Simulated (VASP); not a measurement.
CaBeF2, 8 atoms in the cell. The structure is cubic, space group Fd-3m (No. 227). The conventional cell has a = 8.053 Å, b = 8.053 Å, c = 8.053 Å, α = 90.00°, β = 90.00°, γ = 90.00°. Within 4.4 Å of Ca (site symmetry -43m) lie 12 F at 3.34 Å and 4 Ca at 3.49 Å and 10 Be at 3.49 to 4.03 Å. Be (site symmetry -43m) has 4 F at 1.74 Å within 2.3 Å. F (site symmetry -3m) has 2 Be at 1.74 Å within 2.3 Å. 

| Property | Result |
| --- | --- |
| Program | VASP 6.6.1 |
| Task | single point |
| Functional | PBE |
| Potentials or basis | VASP PAW PBE potentials, release 64 (Ca_sv, Be, F) |
| Cutoff | 520 eV |
| k mesh | 8 × 8 × 8 |
| Occupations | gaussian, width 0.1 eV |
| Spin | no spin polarisation |
| Dipole correction | no |
| Further INCAR settings | ALGO = Normal; EDIFF = 1e-06; NBANDS = 36 |

Potentials or basis: VASP PAW PBE potentials, release 64 (Ca_sv, Be, F).

Run with:

```bash
$ cat potpaw_PBE.64/Ca_sv/POTCAR potpaw_PBE.64/Be/POTCAR potpaw_PBE.64/F/POTCAR > POTCAR
$ mpirun -np 1 vasp_std > vasp.out
```

Hardware: 1 thread of Intel(R) Xeon(R) 6975P-C (Granite Rapids), with other jobs on the host.

Question: How long does it take, and how much memory?

Answer: Wall time 68 s on 1 thread of Intel(R) Xeon(R) 6975P-C (Granite Rapids), with other jobs on the host, peak memory 0.32 GiB. Counts: scf iterations 13, k points 29.
